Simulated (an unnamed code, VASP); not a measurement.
## Two plane-wave programs on TaBi2O5

```
Ta Bi O
1.0
     2.00518   -6.22775    0.00000
     2.00518    6.22775    0.00000
     0.00000    0.00000   10.72538
Ta Bi O
2 4 10
Direct
  0.15541 0.84459 0.25000
  0.84459 0.15541 0.75000
  0.86422 0.13578 0.09191
  0.86422 0.13578 0.40809
  0.13578 0.86422 0.90809
  0.13578 0.86422 0.59191
  0.05352 0.94648 0.11552
  0.05352 0.94648 0.38448
  0.27624 0.72376 0.39008
  0.27624 0.72376 0.10992
  0.94648 0.05352 0.88448
  0.94648 0.05352 0.61552
  0.72376 0.27624 0.89008
  0.72376 0.27624 0.60992
  0.32012 0.67988 0.75000
  0.67988 0.32012 0.25000
```

Alike in both runs: functional PBE; k mesh 8 × 8 × 4; occupations gaussian, width 0.1 eV; no spin polarisation.

The unnamed code relaxed the structure, and its values are those at the end. VASP's run is a single point on that final structure, the one shown.

|  | VASP | unnamed code |
| --- | --- | --- |
| version | VASP 6.6.1 | unnamed code |
| potentials or method | VASP PAW PBE potentials, release 64 (Ta_pv, Bi_d, O) | scalar-relativistic, plane waves, PAW |
| plane-wave cutoff (eV) | 520 | 420 |
| valence electrons in the cell | 142 | 146 |

```tsv
	VASP	unnamed code	unnamed code less VASP
gap on the k mesh at the Fermi level (eV)	none	none	-
pressure (GPa)	0.3	0.0	-0.27
rms of the force components (eV/Å)	0.038	0.003	-0.0355
```

A gap of «none» marks a metal or a gap that the smearing closes. VASP's potentials hold 142 valence electrons a cell and the unnamed code's 146, so a difference there can come from the potentials and not from the codes.

Spin-orbit coupling is off throughout.

How long it took:

- unnamed code: 17 min of wall time on 1 thread of an Intel Xeon Platinum 8259CL (Skylake/Cascade Lake), started by `dft run input.yaml --threads 1 --pin off --max-ram 2560MiB --backend cpu --events-out ev --progress --plain --runs-dir out`.

Each time is that of a single run on a shared host, so it is rough. The unnamed code's time covers its whole relaxation, of 9 steps. The unnamed code was a development build.
